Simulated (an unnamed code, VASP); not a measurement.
## Two plane-wave programs on Nb3GaSe2

The input INCAR:

```
SYSTEM = Nb3GaSe2
ALGO = Normal ; EDIFF = 1E-7
EDIFFG = -0.04 ; ENCUT = 600
GGA = PE ; IBRION = 2
ISIF = 3 ; ISMEAR = 0
LASPH = .True. ; LCHARG = .False.
LREAL = .False. ; LWAVE = .False.
NELM = 60 ; NSW = 90
PREC = Accurate ; SIGMA = 0.1
```

The input KPOINTS:

```
k-points
0
Gamma
  6 6 2
  0 0 0
```

The input POSCAR:

```
Nb3GaSe2
1.0
    3.4564512000      0.0000000000      0.0000000000
    0.0000000000      3.4564512000      0.0000000000
    0.0000000000      0.0000000000     12.8621447500
Nb Ga Se
3 1 2
Direct
    0.0000000000      0.0000000000      0.6647679800
    0.0000000000      0.0000000000      0.3352320200
    0.5000000000      0.5000000000      0.5000000000
    0.0000000000      0.0000000000      0.0000000000
    0.5000000000      0.5000000000      0.8681410000
    0.5000000000      0.5000000000      0.1318590000
```

Input for the unnamed code:

```yaml
crystal:
  lattice:
    - [3.4564512, 0.0, 0.0]
    - [0.0, 3.4564512, 0.0]
    - [0.0, 0.0, 12.86214475]
  atoms:
    - { symbol: Nb, position: [0.0, 0.0, 0.66476798] }
    - { symbol: Nb, position: [0.0, 0.0, 0.33523202] }
    - { symbol: Nb, position: [0.5, 0.5, 0.5] }
    - { symbol: Ga, position: [0.0, 0.0, 0.0] }
    - { symbol: Se, position: [0.5, 0.5, 0.868141] }
    - { symbol: Se, position: [0.5, 0.5, 0.131859] }
basis:
  ecutwfc: 420
kpoints:
  mp_grid: { grid: [6, 6, 2] }
hamiltonian:
  xc: pbe
scf:
  occupations: { method: gaussian, width: 0.1 }
  lower_state_search: "off"
output:
  forces: true
  stress: true
  eigenvalues: true
relax:
  adjacent_minimum: "off"
  f_tol: 0.04
  max_steps: 70
  cell: { stress_tol: 0.4 }
```

Change from the starting cell: species swapped into the Er2Mg3Ru type (P4/mmm, No. 123).

Alike in both runs: task relaxation of cell and atoms; functional PBE; k mesh 6 × 6 × 2; occupations gaussian, width 0.1 eV; no spin polarisation.

```csv
,VASP,unnamed code
version,VASP 6.6.1,unnamed code
potentials or method,"VASP PAW PBE potentials, release 64 (Nb_sv, Ga_d, Se)","scalar-relativistic, plane waves, PAW"
plane-wave cutoff (eV),600,420
valence electrons in the cell,64,84
```

|  | VASP | unnamed code | unnamed code less VASP |
| --- | --- | --- | --- |
| gap on the k mesh at the Fermi level, each at its own relaxed structure (eV) | none | none | - |
| relaxed volume (Å³/atom) | 19.46 | 19.49 | +0.033 |
| relaxed length of the cell vector where the two differ most in proportion (Å) | 10.112 | 10.094 | -0.0180 |

A gap of «none» marks a metal or a gap that the smearing closes. VASP's potentials hold 64 valence electrons a cell and the unnamed code's 84, so a difference there can come from the potentials and not from the codes.

Noted on VASP's run: the volume moved by over 15 %.

Time and hardware:

|  | unnamed code | VASP |
| --- | --- | --- |
| wall time | 299 s | not given |
| run on | 1 thread | 1 core |
| processor | AMD EPYC (Zen 3) | Intel Xeon 6975P-C (Granite Rapids) |
| launch command | `dft run input.yaml --threads 1 --pin off --max-ram 2560MiB --backend cpu --events-out ev --progress --plain --runs-dir out` | `mpirun -np 1 vasp_std > vasp.out` |

Each time is that of a single run on a host shared with other jobs, which can slow it. The unnamed code's time covers its whole relaxation, of 12 steps. The unnamed code was a development build.
